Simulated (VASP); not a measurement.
# MnV (Pm-3m) in VASP: further runs

Runs on MnV. Level: LDA. Tasks: single point.

Program: VASP 6.6.1. These are calculated values, not measurements. Logs are shortened: lines on timing, memory, paths and dates and some standing lists are left out, and cuts for length are marked.

**1. The cell of the first run**

It takes space group Pm-3m (No. 221, cubic). The conventional cell has a = 2.900 Å, b = 2.900 Å, c = 2.900 Å, α = 90.00°, β = 90.00°, γ = 90.00°. Within 3.3 Å of Mn (site symmetry m-3m) lie 8 V at 2.51 Å and 6 Mn at 2.90 Å. Within 3.3 Å of V (site symmetry m-3m) lie 8 Mn at 2.51 Å and 6 V at 2.90 Å.

**2. Single point, LDA, collinear spin, ferromagnetic start**

INCAR

```
PREC = Accurate
ENCUT = 520
EDIFF = 1E-6
ISMEAR = -1
SIGMA = 0.05
LREAL = F
LASPH = T
NELM = 150
ALGO = Normal
ISIF = 2
LWAVE = F
LCHARG = T
ISPIN = 2
MAGMOM = 4 4 2 2
LORBIT = 11
LMAXMIX = 4
LELF = T
LVHAR = T
NBANDS = 38
```

KPOINTS

```
Automatic mesh
0
Gamma
  7 10 7
```

POSCAR

```
MnV
1.0
    0.0000000000      2.9000000000      2.9000000000
    2.9000000000      0.0000000000      0.0000000000
    0.0000000000      2.9000000000     -2.9000000000
Mn V
2 2
Direct
    0.0000000000      0.0000000000      0.0000000000
    0.5000000000      0.0000000000      0.5000000000
    0.5000000000      0.5000000000      0.0000000000
    0.0000000000      0.5000000000      0.5000000000
```

Potentials or basis: VASP PAW LDA potentials, release 64 (Mn_pv, V_sv).

On the command line:

```console
cat potpaw_LDA.64/Mn_pv/POTCAR potpaw_LDA.64/V_sv/POTCAR > POTCAR
mpirun -np 1 vasp_std > vasp.out
```

OUTCAR:

```text
PREC = Accurate
   ENCUT = 520
   EDIFF = 1E-6
   ISMEAR = -1
   LREAL = F
   LASPH = T
   NELM = 150
   ISIF = 2
   ISPIN = 2
   LORBIT = 11

 ion  position               nearest neighbor table
   1  0.000  0.000  0.000-   3 2.51   4 2.51   4 2.51   3 2.51   4 2.51   4 2.51   3 2.51   3 2.51
                             2 2.90   2 2.90   2 2.90   2 2.90
   2  0.500  0.000  0.500-   3 2.51   4 2.51   3 2.51   3 2.51   4 2.51   3 2.51   4 2.51   4 2.51
                             1 2.90   1 2.90   1 2.90   1 2.90
   3  0.500  0.500  0.000-   1 2.51   2 2.51   2 2.51   1 2.51   2 2.51   2 2.51   1 2.51   1 2.51
                             4 2.90   4 2.90   4 2.90   4 2.90
   4  0.000  0.500  0.500-   1 2.51   2 2.51   1 2.51   1 2.51   2 2.51   1 2.51   2 2.51   2 2.51
                             3 2.90   3 2.90   3 2.90   3 2.90

  LATTYP: Found a simple tetragonal cell.
 ALAT       =     4.1012193309
 C/A-ratio  =     0.7071067812

  Lattice vectors:

 A1 = (   0.0000000000,  -2.9000000000,  -2.9000000000)
 A2 = (   0.0000000000,   2.9000000000,  -2.9000000000)
 A3 = (   2.9000000000,   0.0000000000,   0.0000000000)

Analysis of symmetry for initial positions (statically):
=====================================================================
 Subroutine PRICEL returns following result:

  LATTYP: Found a simple cubic cell.
 ALAT       =     2.9000000000
[... 12 lines left out ...]
 Subroutine GETGRP returns: Found 16 space group operations
 (whereof 16 operations were pure point group operations)
 out of a pool of 16 trial point group operations.

The static configuration has the point symmetry D_4h.

Analysis of symmetry for dynamics (positions and initial velocities):
=====================================================================
 Subroutine PRICEL returns following result:

  LATTYP: Found a simple cubic cell.
 ALAT       =     2.9000000000
[... 12 lines left out ...]
 Subroutine GETGRP returns: Found 16 space group operations
 (whereof 16 operations were pure point group operations)
 out of a pool of 16 trial point group operations.

The dynamic configuration has the point symmetry D_4h.

Analysis of structural, dynamic, and magnetic symmetry:
=====================================================================
 Subroutine PRICEL returns following result:

  LATTYP: Found a simple cubic cell.
 ALAT       =     2.9000000000
[... 12 lines left out ...]
 Subroutine GETGRP returns: Found 16 space group operations
 (whereof 16 operations were pure point group operations)
 out of a pool of 16 trial point group operations.

The overall configuration has the point symmetry D_4h.

 Subroutine INISYM returns: Found 16 space group operations
 (whereof 16 operations are pure point group operations),
 and found     2 'primitive' translations

----------------------------------------------------------------------------------------

                                     Primitive cell

  volume of cell :      24.3890

  direct lattice vectors                    reciprocal lattice vectors
     0.000000000  0.000000000  2.900000000     0.000000000  0.000000000  0.344827586
     2.900000000  0.000000000  0.000000000     0.344827586  0.000000000  0.000000000
     0.000000000  2.900000000  0.000000000     0.000000000  0.344827586  0.000000000

  length of vectors
     2.900000000  2.900000000  2.900000000     0.344827586  0.344827586  0.344827586

  position of ions in fractional coordinates (direct lattice)
     0.000000000  0.000000000  0.000000000
     0.500000000  0.500000000  0.500000000

  ion indices of the primitive-cell ions
   primitive index   ion index
                 1           1
                 2           3

----------------------------------------------------------------------------------------

 KPOINTS: Automatic mesh

Automatic generation of k-mesh.
 Grid dimensions read from file:
 generate k-points for:    7   10    7

 Generating k-lattice:

  Cartesian coordinates                     Fractional coordinates (reciprocal lattice)
     0.000000000  0.024630542  0.024630542     0.142857143  0.000000000  0.000000000
     0.034482759  0.000000000  0.000000000     0.000000000  0.100000000  0.000000000
     0.000000000  0.024630542 -0.024630542     0.000000000  0.000000000  0.142857143

  Length of vectors
     0.034832846  0.034482759  0.034832846

  Shift w.r.t. Gamma in fractional coordinates (k-lattice)
     0.000000000  0.000000000  0.000000000

 Subroutine IBZKPT returns following result:
 ===========================================

 Found     60 irreducible k-points:

 Following reciprocal coordinates:
            Coordinates               Weight
  0.000000  0.000000  0.000000      1.000000
  0.142857  0.000000  0.000000      4.000000
  0.285714  0.000000  0.000000      4.000000
  0.428571  0.000000  0.000000      4.000000
  0.000000  0.100000  0.000000      2.000000
  0.142857  0.100000  0.000000      8.000000
[... 16 lines left out ...]
  0.285714  0.500000  0.000000      4.000000
  0.428571  0.500000  0.000000      4.000000
 [... further k-points ...]
   k-points           NKPTS =     60   k-points in BZ     NKDIM =     60   number of bands    NBANDS=     38
   number of dos      NEDOS =    301   number of ions     NIONS =      4
   total plane-waves  NPLWV =  24576
   dimension x,y,z NGX =    32 NGY =   24 NGZ =   32
   dimension x,y,z NGXF=    64 NGYF=   48 NGZF=   64
   ions per type =               2   2
   NGX,Y,Z   is equivalent  to a cutoff of  12.97, 13.76, 12.97 a.u.
   NGXF,Y,Z  is equivalent  to a cutoff of  25.94, 27.52, 25.94 a.u.
 SYSTEM =  unknown system
   PREC   = accura    normal or accurate (medium, high low for compatibility)
   ISTART =      0    job   : 0-new  1-cont  2-samecut
   ICHARG =      2    charge: 1-file 2-atom 10-const
   ISPIN  =      2    spin polarized calculation?
   LNONCOLLINEAR =      F non collinear calculations
   LSORBIT =      F    spin-orbit coupling
   LASPH  =      T    aspherical Exc in radial PAW
   ENCUT  =  520.0 eV  38.22 Ry    6.18 a.u.   7.63  5.39  7.63*2*pi/ulx,y,z
   NELM   =    150;   NELMIN=  2; NELMDL= -5     # of ELM steps
   EDIFF  = 0.1E-05   stopping-criterion for ELM
   LREAL  =      F    real-space projection
   EDIFFG = 0.1E-04   stopping-criterion for IOM
   NSW    =      0    number of steps for IOM
   IBRION =     -1    ionic relax: 0-MD 1-quasi-New 2-CG
   NFREE  =      0    steps in history (QN), initial steepest desc. (CG)
   ISIF   =      2    stress and relaxation
   ISYM   =      2    0-nonsym 1-usesym 2-fastsym
   POTIM  = 0.5000    time-step for ionic-motion
   TEBEG  =    0.0;   TEEND  =   0.0 temperature during run
   PSTRESS=    0.0 pullay stress
   NELECT =      52.0000    total number of electrons
   NUPDOWN=      -1.0000    fix difference up-down
   EMIN   =  10.00;   EMAX   =-10.00  energy-range for DOS
   EFERMI =   0.00;   METHOD = LEGACY
   ISMEAR =    -1;   SIGMA  =   0.05  broadening in eV -4-tet -1-fermi 0-gaus
   EFERMI_NEDOS =   21; number of points for ismear=-14 and -15
   IALGO  =     38    algorithm
   IMIX   =      4    mixing-type and parameters
     AMIX     =   0.40;   BMIX     =  1.00
     AMIX_MAG =   1.60;   BMIX_MAG =  1.00
  volume/ion in A,a.u.               =      12.19        82.29
  Fermi-wavevector in a.u.,A,eV,Ry     =   1.672379  3.160337 38.053459  2.796850
  Thomas-Fermi vector in A             =   2.757536
   LORBIT       =     11    0 simple, 1 ext, 2 COOP (PROOUT), +10 PAW based schemes
   GGA     = CA    functional components
   LHFCALC =     F    Hartree Fock is set to
   AEXX    =    0.0000 exact exchange contribution
   IVDW    =     0    specifies the selected vdW correction
   LEPSILON=     F    determine dielectric tensor
   LRPA    =     F    only Hartree local field effects (RPA)
 spin polarized calculation
  energy-cutoff  :      520.00
  volume of cell :       48.78
 maximum number of plane-waves:      1347
 NGX is ok and might be reduce to    32

 number of electron      51.9999969 magnetization      -0.0644513

 number of electron      51.9999969 magnetization       0.0001052

 Free energy of the ion-electron system (eV)
  ---------------------------------------------------
  ext. energy  EPLUGINS =         0.00000000
  ---------------------------------------------------
  free energy    TOTEN  =       -41.12224005 eV

  energy without entropy =      -41.11027118  energy(sigma->0) =      -41.11625561

 E-fermi :  10.0010     XC(G=0): -13.7141

 val. band max:        9.9969316983   @ k =   0.1429   0.5000   0.1429
 cond. band min:      10.0056726361   @ k =   0.0000   0.4000   0.0000
 fundamental gap:      0.0087409379
 Fermi energy:        10.0010156525

 spin component 1

 k-point     1 :       0.0000    0.0000    0.0000
  band No.  band energies     occupation
      1     -53.5698      1.00000
      2     -53.5206      1.00000
      3     -37.5459      1.00000
      4     -37.5459      1.00000
      5     -37.4597      1.00000
      6     -37.4597      1.00000
[... 973 lines left out ...]
     37      15.0419      0.00000
     38      15.1646      0.00000

 [... further k-points ...]

 spin component 2

 k-point     1 :       0.0000    0.0000    0.0000
  band No.  band energies     occupation
      1     -53.5700      1.00000
      2     -53.5209      1.00000
      3     -37.5456      1.00000
      4     -37.5456      1.00000
      5     -37.4594      1.00000
      6     -37.4594      1.00000
[... 973 lines left out ...]
     37      15.0419      0.00000
     38      15.1646      0.00000

 [... further k-points ...]

------------------------ aborting loop because EDIFF is reached ----------------------------------------

  FORCE on cell =-STRESS in cart. coord.  units (eV):
  Direction    XX          YY          ZZ          XY          YZ          ZX
  --------------------------------------------------------------------------------------
  -------------------------------------------------------------------------------------
  Total       -6.4777358     -6.5359510     -6.5359510     -0.0000000      0.0000000      0.0000000
  in kB     -212.7697208   -214.6818755   -214.6818755     -0.0000000      0.0000000      0.0000000
  external PRESSURE =    -214.0444906 kB  Pullay stress =       0.0000000 kB

 VOLUME and BASIS-vectors are now :
 -----------------------------------------------------------------------------
  energy-cutoff  :      520.00
  volume of cell :       48.78
      direct lattice vectors                 reciprocal lattice vectors
     0.000000000  2.900000000  2.900000000     0.000000000  0.172413793  0.172413793
     2.900000000  0.000000000  0.000000000     0.344827586  0.000000000  0.000000000
     0.000000000  2.900000000 -2.900000000     0.000000000  0.172413793 -0.172413793

 POSITION                                       TOTAL-FORCE (eV/Angst)
 -----------------------------------------------------------------------------------
      0.00000      0.00000      0.00000        -0.000000     -0.000000      0.000000
      0.00000      2.90000      0.00000        -0.000000      0.000000     -0.000000
      1.45000      1.45000      1.45000        -0.000000      0.000000      0.000000
      1.45000      1.45000     -1.45000         0.000000      0.000000     -0.000000
 -----------------------------------------------------------------------------------
    total drift:                               -0.000000     -0.000000      0.000000

  FREE ENERGIE OF THE ION-ELECTRON SYSTEM (eV)
  ---------------------------------------------------
  free  energy   TOTEN  =       -41.1222400489 eV

  energy  without entropy=      -41.1102711764  energy(sigma->0) =      -41.11625561

 total charge

# of ion       s       p       d       tot
------------------------------------------
    1        0.405   6.347   5.183  11.935
    2        0.405   6.347   5.183  11.935
    3        2.346   6.270   3.033  11.649
    4        2.346   6.270   3.033  11.649
--------------------------------------------------
tot          5.504  25.233  16.431  47.167

 magnetization (x)

# of ion       s       p       d       tot
------------------------------------------
    1        0.000  -0.000   0.000   0.000
    2        0.000  -0.000   0.000   0.000
    3       -0.000  -0.000  -0.000  -0.000
    4       -0.000  -0.000  -0.000  -0.000
--------------------------------------------------
tot          0.000  -0.000   0.000   0.000
```

It took 89 s on 1 thread of Intel Xeon 6975P-C (Granite Rapids), shared host; peak memory 0.27 GiB.

Results:

```
Free energy                                           : -41.1222 eV
Pressure                                              : -21.4 GPa
Band gap on the k mesh                                : zero (filled and empty bands overlap)
Net moment                                            : 0.00 μB per cell
Valence electrons inside the program's atomic spheres : Mn 11.94; V 11.65
```

Stress tensor (GPa, compression positive):
```
-21.28   0.00   0.00
  0.00 -21.47   0.00
  0.00   0.00 -21.47
```

Caveat: the cell stands under tension; the moments typed at the start vanished in this run.

**3. Single point, LDA**

INCAR

```
PREC = Accurate ; ENCUT = 520
EDIFF = 1E-6 ; ISMEAR = -1
SIGMA = 0.05 ; LREAL = F
LASPH = T ; NELM = 100
ALGO = Normal ; ISIF = 2
LWAVE = F ; LCHARG = F
NBANDS = 34
```

KPOINTS

```
regular mesh
0
Gamma
  7 10 7
```

POSCAR is that of step 2.

Potentials or basis: VASP PAW LDA potentials, release 64 (Mn_pv, V_sv).

On the command line:

```console
cat potpaw_LDA.64/Mn_pv/POTCAR potpaw_LDA.64/V_sv/POTCAR > POTCAR
mpirun -np 1 vasp_std > vasp.out
```

Wall time 35 s (1 thread of Intel Xeon 6975P-C (Granite Rapids), shared host); peak memory 0.2 GiB.

It converged, with:

* Free energy: -41.1222 eV
* Pressure: -21.4 GPa
* Band gap on the k mesh: zero (bands 26 and 27 overlap by 1.21 eV)

Levels at points of the mesh, in eV from the Fermi level:
| k point | band 22 | band 23 | band 24 | band 25 | band 26 | band 27 | band 28 | band 29 | band 30 | band 31 |
| --- | --- | --- | --- | --- | --- | --- | --- | --- | --- | --- |
| (0.00, 0.00, 0.00) | -0.82 | -0.82 | -0.82 | 0.71 | 0.83 | 1.14 | 1.14 | 1.17 | 1.17 | 1.41 |
| (0.00, 0.50, 0.00) | -2.09 | -1.91 | -1.29 | -0.65 | -0.65 | 0.16 | 0.18 | 0.18 | 0.76 | 0.76 |

Caveat: the cell stands under tension; the run has no spin polarisation. Spin polarisation is off, so any magnetic state and its effect on volume and gap are missing.
